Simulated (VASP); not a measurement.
# Ge (Fmmm) in VASP: a series of runs

Ge is run at these levels: PBE; tasks: single point.

All numbers are computed with VASP 6.6.1; they aren't measurements. Logs are shortened: lines on timing, memory, paths and dates and some standing lists are left out, and cuts for length are marked.

**1. The cell of the first run**

Symmetry: Fmmm, No. 69, orthorhombic system. The conventional cell has a = 5.062 Å, b = 5.141 Å, c = 6.561 Å, α = 90.00°, β = 90.00°, γ = 90.00°. Within 3.3 Å of Ge (site symmetry mm2) lie 5 Ge at 2.52 to 2.68 Å.

**2. Single point, PBE**

INCAR reads:

```
SYSTEM = Ge
  ALGO = Normal
  EDIFF = 1E-6
  ENCUT = 520
  GGA = PE
  ISIF = 2
  ISMEAR = 0
  LASPH = .True.
  LCHARG = .False.
  LREAL = .False.
  LWAVE = .False.
  NBANDS = 36
  NELM = 100
  PREC = Accurate
  SIGMA = 0.1
```

KPOINTS reads:

```
k-points
0
Gamma
  12 12 6
  0 0 0
```

POSCAR reads:

```
Ge
1.0
    2.5309058557     -3.2804176143      0.0000000000
    2.5309058557      3.2804176143      0.0000000000
    0.0000000000      0.0000000000      5.1412949119
Ge
4
Direct
    0.0583307778      0.9416692222      0.7499970249
    0.5583307778      0.4416692222      0.2500029751
    0.9416692222      0.0583307778      0.2500029751
    0.4416692222      0.5583307778      0.7499970249
```

Potentials or basis: VASP PAW PBE potentials, release 64 (Ge_d).

Started as:

```console
cat potpaw_PBE.64/Ge_d/POTCAR > POTCAR
mpirun -np 1 vasp_std > vasp.out
```

OUTCAR:

```text
SYSTEM = Ge
   EDIFF = 1E-6
   ENCUT = 520
   GGA = PE
   ISIF = 2
   ISMEAR = 0
   LASPH = .True.
   LREAL = .False.
   NELM = 100
   PREC = Accurate

 ion  position               nearest neighbor table
   1  0.058  0.942  0.750-   4 2.52   4 2.64   4 2.64   3 2.68   3 2.68
   2  0.558  0.442  0.250-   3 2.52   3 2.64   3 2.64   4 2.68   4 2.68
   3  0.942  0.058  0.250-   2 2.52   2 2.64   2 2.64   1 2.68   1 2.68
   4  0.442  0.558  0.750-   1 2.52   1 2.64   1 2.64   2 2.68   2 2.68

  LATTYP: Found a base centered orthorhombic cell.
 ALAT       =     5.0618117114
 B/A-ratio  =     1.2961436740
 C/A-ratio  =     1.0157025202

  Lattice vectors:

 A1 = (   2.5309058557,  -3.2804176143,   0.0000000000)
 A2 = (   2.5309058557,   3.2804176143,   0.0000000000)
 A3 = (   0.0000000000,   0.0000000000,   5.1412949119)

Analysis of symmetry for initial positions (statically):
=====================================================================
 Subroutine PRICEL returns:
 Original cell was already a primitive cell.

 Routine SETGRP: Setting up the symmetry group for a
 base centered orthorhombic supercell.

 Subroutine GETGRP returns: Found  8 space group operations
 (whereof  4 operations were pure point group operations)
 out of a pool of  8 trial point group operations.

The static configuration has the point symmetry C_2h.
 The point group associated with its full space group is D_2h.

Analysis of symmetry for dynamics (positions and initial velocities):
=====================================================================
 Subroutine PRICEL returns:
 Original cell was already a primitive cell.

 Routine SETGRP: Setting up the symmetry group for a
 base centered orthorhombic supercell.

 Subroutine GETGRP returns: Found  8 space group operations
 (whereof  4 operations were pure point group operations)
 out of a pool of  8 trial point group operations.

The dynamic configuration has the point symmetry C_2h.
 The point group associated with its full space group is D_2h.

 Subroutine INISYM returns: Found  8 space group operations
 (whereof  4 operations are pure point group operations),
 and found     1 'primitive' translations

----------------------------------------------------------------------------------------

                                     Primitive cell

  volume of cell :      85.3705

  direct lattice vectors                    reciprocal lattice vectors
     2.530905856 -3.280417614  0.000000000     0.197557724 -0.152419618  0.000000000
     2.530905856  3.280417614  0.000000000     0.197557724  0.152419618  0.000000000
     0.000000000  0.000000000  5.141294912     0.000000000  0.000000000  0.194503528

  length of vectors
     4.143262504  4.143262504  5.141294912     0.249521130  0.249521130  0.194503528

  position of ions in fractional coordinates (direct lattice)
     0.058330778  0.941669222  0.749997025
     0.558330778  0.441669222  0.250002975
     0.941669222  0.058330778  0.250002975
     0.441669222  0.558330778  0.749997025

  ion indices of the primitive-cell ions
   primitive index   ion index
                 1           1
                 2           2
                 3           3
                 4           4

----------------------------------------------------------------------------------------

 KPOINTS: k-points

Automatic generation of k-mesh.
 Grid dimensions read from file:
 generate k-points for:   12   12    6

 Generating k-lattice:

  Cartesian coordinates                     Fractional coordinates (reciprocal lattice)
     0.016463144 -0.012701635  0.000000000     0.083333333  0.000000000  0.000000000
     0.016463144  0.012701635  0.000000000     0.000000000  0.083333333  0.000000000
     0.000000000  0.000000000  0.032417255     0.000000000  0.000000000  0.166666667

  Length of vectors
     0.020793427  0.020793427  0.032417255

  Shift w.r.t. Gamma in fractional coordinates (k-lattice)
     0.000000000  0.000000000  0.000000000

 Subroutine IBZKPT returns following result:
 ===========================================

 Found    172 irreducible k-points:

 Following reciprocal coordinates:
            Coordinates               Weight
  0.000000  0.000000  0.000000      1.000000
  0.083333  0.000000  0.000000      4.000000
  0.166667 -0.000000  0.000000      4.000000
  0.250000 -0.000000  0.000000      4.000000
  0.333333 -0.000000  0.000000      4.000000
  0.416667 -0.000000  0.000000      4.000000
[... 16 lines left out ...]
  0.500000  0.166667  0.000000      4.000000
 -0.416667  0.166667  0.000000      4.000000
 [... further k-points ...]
   k-points           NKPTS =    172   k-points in BZ     NKDIM =    172   number of bands    NBANDS=     36
   number of dos      NEDOS =    301   number of ions     NIONS =      4
   total plane-waves  NPLWV =  40960
   dimension x,y,z NGX =    32 NGY =   32 NGZ =   40
   dimension x,y,z NGXF=    64 NGYF=   64 NGZF=   80
   ions per type =               4
   NGX,Y,Z   is equivalent  to a cutoff of  12.84, 12.84, 12.93 a.u.
   NGXF,Y,Z  is equivalent  to a cutoff of  25.68, 25.68, 25.87 a.u.
 SYSTEM =  Ge
   PREC   = accura    normal or accurate (medium, high low for compatibility)
   ISTART =      0    job   : 0-new  1-cont  2-samecut
   ICHARG =      2    charge: 1-file 2-atom 10-const
   ISPIN  =      1    spin polarized calculation?
   LNONCOLLINEAR =      F non collinear calculations
   LSORBIT =      F    spin-orbit coupling
   LASPH  =      T    aspherical Exc in radial PAW
   ENCUT  =  520.0 eV  38.22 Ry    6.18 a.u.   7.70  7.70  9.56*2*pi/ulx,y,z
   NELM   =    100;   NELMIN=  2; NELMDL= -5     # of ELM steps
   EDIFF  = 0.1E-05   stopping-criterion for ELM
   LREAL  =      F    real-space projection
   EDIFFG = 0.1E-04   stopping-criterion for IOM
   NSW    =      0    number of steps for IOM
   IBRION =     -1    ionic relax: 0-MD 1-quasi-New 2-CG
   NFREE  =      0    steps in history (QN), initial steepest desc. (CG)
   ISIF   =      2    stress and relaxation
   ISYM   =      2    0-nonsym 1-usesym 2-fastsym
   POTIM  = 0.5000    time-step for ionic-motion
   TEBEG  =    0.0;   TEEND  =   0.0 temperature during run
   PSTRESS=    0.0 pullay stress
   NELECT =      56.0000    total number of electrons
   NUPDOWN=      -1.0000    fix difference up-down
   EMIN   =  10.00;   EMAX   =-10.00  energy-range for DOS
   EFERMI =   0.00;   METHOD = LEGACY
   ISMEAR =     0;   SIGMA  =   0.10  broadening in eV -4-tet -1-fermi 0-gaus
   EFERMI_NEDOS =   21; number of points for ismear=-14 and -15
   IALGO  =     38    algorithm
   IMIX   =      4    mixing-type and parameters
     AMIX     =   0.40;   BMIX     =  1.00
     AMIX_MAG =   1.60;   BMIX_MAG =  1.00
  volume/ion in A,a.u.               =      21.34       144.03
  Fermi-wavevector in a.u.,A,eV,Ry     =   1.422443  2.688028 27.529279  2.023345
  Thomas-Fermi vector in A             =   2.543146
   LORBIT       =      0    0 simple, 1 ext, 2 COOP (PROOUT), +10 PAW based schemes
   GGA     = PE    functional components
   LHFCALC =     F    Hartree Fock is set to
   AEXX    =    0.0000 exact exchange contribution
   IVDW    =     0    specifies the selected vdW correction
   LEPSILON=     F    determine dielectric tensor
   LRPA    =     F    only Hartree local field effects (RPA)
 non-spin polarized calculation
 Gauss-broadening in eV      SIGMA  =   0.10
  energy-cutoff  :      520.00
  volume of cell :       85.37
 maximum number of plane-waves:      2331
   NGX = 15   NGY = 15   NGZ = 19

 number of electron      56.0000017 magnetization

 Free energy of the ion-electron system (eV)
  ---------------------------------------------------
  ext. energy  EPLUGINS =         0.00000000
  ---------------------------------------------------
  free energy    TOTEN  =       -17.15854972 eV

  energy without entropy =      -17.14828728  energy(sigma->0) =      -17.15341850

 E-fermi :   5.1024     XC(G=0): -10.4557

 val. band max:        5.0988957691   @ k =  -0.1667   0.0833   0.3333
 cond. band min:       5.1043587355   @ k =   0.0000   0.0000   0.1667
 fundamental gap:      0.0054629664
 Fermi energy:         5.1024311091

 k-point     1 :       0.0000    0.0000    0.0000
  band No.  band energies     occupation
      1     -19.4210      2.00000
      2     -19.3632      2.00000
      3     -19.3508      2.00000
      4     -19.3478      2.00000
      5     -19.2958      2.00000
      6     -19.2746      2.00000
[... 28 lines left out ...]
     35      11.4026      0.00000
     36      11.6122      0.00000

 k-point     2 :       0.0833    0.0000    0.0000
  band No.  band energies     occupation
      1     -19.4199      2.00000
      2     -19.3641      2.00000
      3     -19.3509      2.00000
      4     -19.3463      2.00000
      5     -19.2991      2.00000
      6     -19.2726      2.00000
[... 28 lines left out ...]
     35      11.3697      0.00000
     36      11.5386      0.00000

 k-point     3 :       0.1667   -0.0000    0.0000
  band No.  band energies     occupation
      1     -19.4163      2.00000
      2     -19.3653      2.00000
      3     -19.3505      2.00000
      4     -19.3418      2.00000
      5     -19.3075      2.00000
      6     -19.2714      2.00000
[... 28 lines left out ...]
     35      10.9051      0.00000
     36      11.9287      0.00000

 k-point     4 :       0.2500   -0.0000    0.0000
  band No.  band energies     occupation
      1     -19.4098      2.00000
      2     -19.3647      2.00000
      3     -19.3488      2.00000
      4     -19.3347      2.00000
      5     -19.3189      2.00000
      6     -19.2769      2.00000
[... 28 lines left out ...]
     35      10.7314      0.00000
     36      12.3698      0.00000

 k-point     5 :       0.3333   -0.0000    0.0000
  band No.  band energies     occupation
      1     -19.4001      2.00000
      2     -19.3618      2.00000
      3     -19.3455      2.00000
      4     -19.3316      2.00000
      5     -19.3253      2.00000
      6     -19.2867      2.00000
[... 655 lines left out ...]
 k-point    22 :       0.4167    0.1667    0.0000
  band No.  band energies     occupation
      1     -19.3799      2.00000
      2     -19.3669      2.00000
      3     -19.3427      2.00000
      4     -19.3426      2.00000
      5     -19.3195      2.00000
      6     -19.2964      2.00000
[... 28 lines left out ...]
     35      13.2399      0.00000
     36      13.3421      0.00000

 k-point    23 :       0.5000    0.1667    0.0000
  band No.  band energies     occupation
      1     -19.3931      2.00000
      2     -19.3598      2.00000
      3     -19.3337      2.00000
      4     -19.3307      2.00000
      5     -19.3284      2.00000
      6     -19.3050      2.00000
[... 28 lines left out ...]
     35      12.3791      0.00000
     36      12.9581      0.00000

 k-point    24 :      -0.4167    0.1667    0.0000
  band No.  band energies     occupation
      1     -19.4039      2.00000
      2     -19.3578      2.00000
      3     -19.3399      2.00000
      4     -19.3307      2.00000
      5     -19.3186      2.00000
      6     -19.2987      2.00000
[... 28 lines left out ...]
     35      12.2250      0.00000
     36      12.4846      0.00000

 [... further k-points ...]

------------------------ aborting loop because EDIFF is reached ----------------------------------------

  FORCE on cell =-STRESS in cart. coord.  units (eV):
  Direction    XX          YY          ZZ          XY          YZ          ZX
  --------------------------------------------------------------------------------------
  -------------------------------------------------------------------------------------
  Total       -0.0121414     -0.0383134     -0.0197133      0.0000000     -0.0000000      0.0000000
  in kB       -0.2278620     -0.7190405     -0.3699663      0.0000000     -0.0000000      0.0000000
  external PRESSURE =      -0.4389563 kB  Pullay stress =       0.0000000 kB

 VOLUME and BASIS-vectors are now :
 -----------------------------------------------------------------------------
  energy-cutoff  :      520.00
  volume of cell :       85.37
      direct lattice vectors                 reciprocal lattice vectors
     2.530905856 -3.280417614  0.000000000     0.197557724 -0.152419618  0.000000000
     2.530905856  3.280417614  0.000000000     0.197557724  0.152419618  0.000000000
     0.000000000  0.000000000  5.141294912     0.000000000  0.000000000  0.194503528

 POSITION                                       TOTAL-FORCE (eV/Angst)
 -----------------------------------------------------------------------------------
      2.53091      2.89772      3.85596         0.000000     -0.000259      0.000117
      2.53091     -0.38270      1.28534         0.000000     -0.000259     -0.000117
      2.53091     -2.89772      1.28534         0.000000      0.000259     -0.000117
      2.53091      0.38270      3.85596         0.000000      0.000259      0.000117
 -----------------------------------------------------------------------------------
    total drift:                                0.000000      0.000000     -0.000000

  FREE ENERGIE OF THE ION-ELECTRON SYSTEM (eV)
  ---------------------------------------------------
  free  energy   TOTEN  =       -17.1585497171 eV

  energy  without entropy=      -17.1482872772  energy(sigma->0) =      -17.15341850
```

It took 6 min on 1 thread of Intel Xeon Platinum 8259CL at 2.50GHz (Skylake/Cascade Lake), shared host; peak memory 0.46 GiB.

What came out:

```
Free energy            : -17.1585 eV
Pressure               : 0.0 GPa
Band gap on the k mesh : zero (bands 28 and 29 overlap by 3.52 eV)
```

Levels at points of the mesh, in eV from the Fermi level:
| k point | band 25 | band 26 | band 27 | band 28 | band 29 | band 30 | band 31 | band 32 |
| --- | --- | --- | --- | --- | --- | --- | --- | --- |
| (0.00, 0.00, 0.00) | -3.25 | -1.16 | -0.58 | 0.22 | 0.26 | 0.49 | 2.00 | 2.97 |
| (0.50, 0.00, 0.00) | -2.91 | -2.91 | -1.56 | -1.56 | 1.43 | 1.43 | 4.00 | 4.00 |
| (0.50, 0.50, 0.00) | -4.91 | -3.26 | -1.30 | -1.26 | -1.11 | -0.63 | 1.89 | 4.29 |
| (0.00, 0.00, 0.50) | -1.95 | -1.95 | -1.46 | -1.46 | 1.60 | 1.60 | 3.20 | 3.20 |
| (0.50, 0.00, 0.50) | -1.76 | -1.76 | 0.85 | 0.85 | 1.83 | 1.83 | 3.03 | 3.03 |
| (0.50, 0.50, 0.50) | -3.60 | -3.60 | -3.28 | -3.28 | 2.66 | 2.66 | 5.16 | 5.16 |

**3. Single point, PBE**

INCAR, as its differences from that of step 2:

```diff
@@ -1,3 +1,3 @@
 SYSTEM = Ge
-  ALGO = Normal
+  ALGO = Fast
   EDIFF = 1E-6
```

KPOINTS is that of step 2.

POSCAR is that of step 2.

Potentials or basis: VASP PAW PBE potentials, release 64 (Ge_d).

Started as:

```console
cat potpaw_PBE.64/Ge_d/POTCAR > POTCAR
mpirun -np 1 vasp_std > vasp.out
```

Wall time 7.9 min (1 thread of Oxide Virtual Turin-like, shared host); peak memory 0.43 GiB.

Results (log left out):

```
Free energy            : -17.1585 eV
Pressure               : 0.0 GPa
Band gap on the k mesh : zero (bands 28 and 29 overlap by 3.52 eV)
```

Levels at points of the mesh, in eV from the Fermi level:
```csv
k point,band 26,band 27,band 28,band 29,band 30,band 31
"(0.00, 0.00, 0.00)",-1.16,-0.58,0.22,0.26,0.49,2.00
"(0.50, 0.00, 0.00)",-2.91,-1.56,-1.56,1.43,1.43,4.00
"(0.50, 0.50, 0.00)",-3.26,-1.30,-1.26,-1.11,-0.63,1.89
"(0.00, 0.00, 0.50)",-1.95,-1.46,-1.46,1.60,1.60,3.20
"(0.50, 0.00, 0.50)",-1.76,0.85,0.85,1.83,1.83,3.03
"(0.50, 0.50, 0.50)",-3.60,-3.28,-3.28,2.66,2.66,5.16
```
